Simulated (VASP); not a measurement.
# Zr3H in VASP: further runs, part 2 of 2

VASP 6.6.1. Earlier steps stand in the parts before.

## Step 4: Single point, PBE

INCAR

```
PREC = Accurate ; ENCUT = 400
EDIFF = 1E-6 ; ISMEAR = 0
SIGMA = 0.1 ; LREAL = False
LASPH = True ; NELM = 120
ALGO = Normal ; ISIF = 2
LWAVE = False ; LCHARG = False
LDIPOL = True ; IDIPOL = 3
DIPOL = 0.5 0.5 0.365 ; GGA = PE
NBANDS = 26 ; GGA_COMPAT = False
NELMDL = -8
```

KPOINTS

```
regular mesh
0
Gamma
  9 9 1
```

POSCAR

```
Zr3H
1.0
    3.0956614539      0.0000000000      0.0000000000
   -1.0318871513      2.9186176084      0.0000000000
    0.0000000000      0.0000000000     21.8321902890
Zr H
3 1
Direct
    0.5000000000      0.5000000000      0.1832156988
    0.0000000000      0.0000000000      0.2941678493
    0.5000000000      0.5000000000      0.4045489789
    0.8333333333      0.8333333333      0.5790619320
```

Potentials or basis: VASP PAW PBE potentials, release 64 (Zr_sv, H).

Run with:

```console
$ cat potpaw_PBE.64/Zr_sv/POTCAR potpaw_PBE.64/H/POTCAR > POTCAR
$ mpirun -np 1 vasp_std > vasp.out
```

OUTCAR:

```text
PREC = Accurate
   ENCUT = 400
   EDIFF = 1E-6
   ISMEAR = 0
   LREAL = False
   LASPH = True
   NELM = 120
   ISIF = 2
   GGA = PE
   NELMDL = -8

 ion  position               nearest neighbor table
   1  0.500  0.500  0.183-   2 3.01   2 3.01   2 3.50   2 3.50
   2  0.000  0.000  0.294-   3 3.00   3 3.00   1 3.01   1 3.01   3 3.49   3 3.49   1 3.50   1 3.50

   3  0.500  0.500  0.405-   2 3.00   2 3.00   2 3.49   2 3.49
   4  0.833  0.833  0.579-

  LATTYP: Found a base centered orthorhombic cell.
 ALAT       =     3.5745619474
 B/A-ratio  =     1.4142135624
 C/A-ratio  =     6.1076547588

  Lattice vectors:

 A1 = (   3.0956614539,   0.0000000000,   0.0000000000)
 A2 = (  -1.0318871513,   2.9186176084,   0.0000000000)
 A3 = (   0.0000000000,   0.0000000000,  21.8321902890)

Analysis of symmetry for initial positions (statically):
=====================================================================
 Subroutine PRICEL returns:
 Original cell was already a primitive cell.

 Routine SETGRP: Setting up the symmetry group for a
 base centered orthorhombic supercell.

 Subroutine GETGRP returns: Found  2 space group operations
 (whereof  2 operations were pure point group operations)
 out of a pool of  8 trial point group operations.

The static configuration has the point symmetry C_1h.

Analysis of symmetry for dynamics (positions and initial velocities):
=====================================================================
 Subroutine PRICEL returns:
 Original cell was already a primitive cell.

 Routine SETGRP: Setting up the symmetry group for a
 base centered orthorhombic supercell.

 Subroutine GETGRP returns: Found  2 space group operations
 (whereof  2 operations were pure point group operations)
 out of a pool of  8 trial point group operations.

The dynamic configuration has the point symmetry C_1h.

 Subroutine INISYM returns: Found  2 space group operations
 (whereof  2 operations are pure point group operations),
 and found     1 'primitive' translations

----------------------------------------------------------------------------------------

                                     Primitive cell

  volume of cell :     197.2550

  direct lattice vectors                    reciprocal lattice vectors
     3.095661454  0.000000000  0.000000000     0.323032739  0.114209320  0.000000000
    -1.031887151  2.918617608  0.000000000     0.000000000  0.342627961  0.000000000
     0.000000000  0.000000000 21.832190289     0.000000000  0.000000000  0.045803925

  length of vectors
     3.095661454  3.095661454 21.832190289     0.342627961  0.342627961  0.045803925

  position of ions in fractional coordinates (direct lattice)
     0.500000000  0.500000000  0.183215699
     0.000000000  0.000000000  0.294167849
     0.500000000  0.500000000  0.404548979
     0.833333333  0.833333333  0.579061932

  ion indices of the primitive-cell ions
   primitive index   ion index
                 1           1
                 2           2
                 3           3
                 4           4

----------------------------------------------------------------------------------------

[... 29 lines left out ...]
  0.333333  0.000000  0.000000      4.000000
  0.444444  0.000000  0.000000      4.000000
  0.111111  0.111111  0.000000      2.000000
[... 16 lines left out ...]
 -0.333333  0.333333  0.000000      2.000000
  0.444444  0.444444  0.000000      2.000000
   k-points           NKPTS =     25   k-points in BZ     NKDIM =     25   number of bands    NBANDS=     26
   number of dos      NEDOS =    301   number of ions     NIONS =      4
   total plane-waves  NPLWV =  57600
   dimension x,y,z NGX =    20 NGY =   20 NGZ =  144
   dimension x,y,z NGXF=    40 NGYF=   40 NGZF=  288
   ions per type =               3   1
   NGX,Y,Z   is equivalent  to a cutoff of  10.74, 10.74, 10.97 a.u.
   NGXF,Y,Z  is equivalent  to a cutoff of  21.48, 21.48, 21.93 a.u.
 SYSTEM =  unknown system
   PREC   = accura    normal or accurate (medium, high low for compatibility)
   ISTART =      0    job   : 0-new  1-cont  2-samecut
   ICHARG =      2    charge: 1-file 2-atom 10-const
   ISPIN  =      1    spin polarized calculation?
   LNONCOLLINEAR =      F non collinear calculations
   LSORBIT =      F    spin-orbit coupling
   LASPH  =      T    aspherical Exc in radial PAW
   ENCUT  =  400.0 eV  29.40 Ry    5.42 a.u.   5.05  5.05 35.60*2*pi/ulx,y,z
   NELM   =    120;   NELMIN=  2; NELMDL= -8     # of ELM steps
   EDIFF  = 0.1E-05   stopping-criterion for ELM
   LREAL  =      F    real-space projection
   EDIFFG = 0.1E-04   stopping-criterion for IOM
   NSW    =      0    number of steps for IOM
   IBRION =     -1    ionic relax: 0-MD 1-quasi-New 2-CG
   NFREE  =      0    steps in history (QN), initial steepest desc. (CG)
   ISIF   =      2    stress and relaxation
   ISYM   =      2    0-nonsym 1-usesym 2-fastsym
   POTIM  = 0.5000    time-step for ionic-motion
   TEBEG  =    0.0;   TEEND  =   0.0 temperature during run
   PSTRESS=    0.0 pullay stress
   NELECT =      37.0000    total number of electrons
   NUPDOWN=      -1.0000    fix difference up-down
   EMIN   =  10.00;   EMAX   =-10.00  energy-range for DOS
   EFERMI =   0.00;   METHOD = LEGACY
   ISMEAR =     0;   SIGMA  =   0.10  broadening in eV -4-tet -1-fermi 0-gaus
   EFERMI_NEDOS =   21; number of points for ismear=-14 and -15
   IALGO  =     38    algorithm
   IMIX   =      4    mixing-type and parameters
     AMIX     =   0.40;   BMIX     =  1.00
     AMIX_MAG =   1.60;   BMIX_MAG =  1.00
  volume/ion in A,a.u.               =      49.31       332.79
  Fermi-wavevector in a.u.,A,eV,Ry     =   0.937129  1.770917 11.948785  0.878211
  Thomas-Fermi vector in A             =   2.064209
   LORBIT       =      0    0 simple, 1 ext, 2 COOP (PROOUT), +10 PAW based schemes
   GGA     = PE    functional components
   LHFCALC =     F    Hartree Fock is set to
   AEXX    =    0.0000 exact exchange contribution
   IVDW    =     0    specifies the selected vdW correction
   LEPSILON=     F    determine dielectric tensor
   LRPA    =     F    only Hartree local field effects (RPA)
 non-spin polarized calculation
 Gauss-broadening in eV      SIGMA  =   0.10
  energy-cutoff  :      400.00
  volume of cell :      197.25
 maximum number of plane-waves:      3626
   NGX = 11   NGY = 11   NGZ = 71

 dipolmoment           0.000000      0.000000     -0.272988 electrons x Angstroem

 number of electron      36.9999999 magnetization

 dipolmoment           0.000000      0.000000      0.122116 electrons x Angstroem

 Free energy of the ion-electron system (eV)
  ---------------------------------------------------
  ext. energy  EPLUGINS =         0.00000000
  ---------------------------------------------------
  free energy    TOTEN  =       -24.48673057 eV

  energy without entropy =      -24.44697396  energy(sigma->0) =      -24.46685227

 E-fermi :  -0.1428     XC(G=0):  -5.3105

 val. band max:       -0.1582885944   @ k =  -0.4444   0.1111   0.0000
 cond. band min:      -0.1353121576   @ k =   0.1111   0.0000   0.0000
 fundamental gap:      0.0229764368
 Fermi energy:        -0.1428174713

 k-point     1 :       0.0000    0.0000    0.0000
  band No.  band energies     occupation
      1     -48.9201      2.00000
      2     -48.7991      2.00000
      3     -48.2355      2.00000
      4     -27.2260      2.00000
      5     -26.9785      2.00000
      6     -26.6189      2.00000
[... 685 lines left out ...]
     25       3.9379      0.00000
     26       4.0738      0.00000

 [... further k-points ...]

------------------------ aborting loop because EDIFF is reached ----------------------------------------

 vacuum level on the upper side and lower side of the slab       (xc-potential included)         0.927        -1.483

  FORCE on cell =-STRESS in cart. coord.  units (eV):
  Direction    XX          YY          ZZ          XY          YZ          ZX
  --------------------------------------------------------------------------------------
  -------------------------------------------------------------------------------------
  Total       -2.3875553     -1.7979599     -1.8161426      0.8338138      0.0144704      0.0102322
  in kB      -19.3926008    -14.6036906    -14.7513774      6.7725418      0.1175342      0.0831093
  external PRESSURE =     -16.2492229 kB  Pullay stress =       0.0000000 kB

 VOLUME and BASIS-vectors are now :
 -----------------------------------------------------------------------------
  energy-cutoff  :      400.00
  volume of cell :      197.25
      direct lattice vectors                 reciprocal lattice vectors
     3.095661454  0.000000000  0.000000000     0.323032739  0.114209320  0.000000000
    -1.031887151  2.918617608  0.000000000     0.000000000  0.342627961  0.000000000
     0.000000000  0.000000000 21.832190289     0.000000000  0.000000000  0.045803925

 POSITION                                       TOTAL-FORCE (eV/Angst)
 -----------------------------------------------------------------------------------
      1.03189      1.45931      4.00000         0.000384      0.000543      0.053881
      0.00000      0.00000      6.42233         0.004180      0.005911     -0.138123
      1.03189      1.45931      8.83219        -0.010334     -0.014614      0.543406
      1.71981      2.43218     12.64219         0.005770      0.008160     -0.459164
 -----------------------------------------------------------------------------------
    total drift:                               -0.000028     -0.000039     -0.000010

  FREE ENERGIE OF THE ION-ELECTRON SYSTEM (eV)
  ---------------------------------------------------
  free  energy   TOTEN  =       -24.4867305697 eV

  energy  without entropy=      -24.4469739634  energy(sigma->0) =      -24.46685227

 vacuum level on the upper side and lower side of the slab         6.167         3.685
```

OSZICAR:

```text
N       E                     dE             d eps       ncg     rms          rms(c)
DAV:   1     0.269144775911E+03    0.26914E+03   -0.17298E+04  1652   0.101E+03
DAV:   2     0.411014866282E+00   -0.26873E+03   -0.26307E+03  1592   0.321E+02
DAV:   3    -0.261962348620E+02   -0.26607E+02   -0.26168E+02  2402   0.627E+01
[... 20 lines left out ...]
DAV:  24    -0.244866868968E+02   -0.38518E-04   -0.22759E-04  1400   0.300E-02    0.102E-02
DAV:  25    -0.244867117957E+02   -0.24899E-04   -0.22484E-05  1628   0.126E-02    0.194E-02
DAV:  26    -0.244867195729E+02   -0.77772E-05   -0.14266E-05  1312   0.665E-03    0.871E-03
DAV:  27    -0.244867271661E+02   -0.75932E-05   -0.10162E-05  1292   0.737E-03    0.776E-04
DAV:  28    -0.244867295770E+02   -0.24109E-05   -0.48232E-07  1036   0.238E-03    0.589E-04
DAV:  29    -0.244867305697E+02   -0.99267E-06   -0.11017E-07   816   0.110E-03
   1 F= -.24486731E+02 E0= -.24466852E+02  d E =-.397566E-01
```

It took 2.2 min on 1 thread of Intel Xeon (Emerald Rapids), shared host; peak memory 0.26 GiB.

Results:

- Free energy: -24.4867 eV
- Largest force: 0.544 eV/Å
- Band gap on the k mesh: zero (an odd number of electrons rules out a gap without spin polarisation)

Forces on the atoms (eV/Å):
```
Zr   0.000  0.001  0.054
Zr   0.004  0.006 -0.138
Zr  -0.010 -0.015  0.543
H    0.006  0.008 -0.459
```

## Step 5: Overview

```tsv
cell	gap on the mesh (eV)	largest force (eV/Å)
as given, atomic positions A	none	1.24
as given, atomic positions B	none	1.02
as given, atomic positions C	none	0.54
```

Alike in all rows: task single point; level PBE; potentials or basis VASP PAW PBE potentials, release 64 (Zr_sv, H); no spin polarisation; k mesh 9 × 9 × 1; cutoff (eV) 400; smearing gaussian 0.1 eV.

Absolute energies hang on the potentials; compare differences alone.

The gap in the log of VASP goes by the Fermi energy; the results here count the filled bands.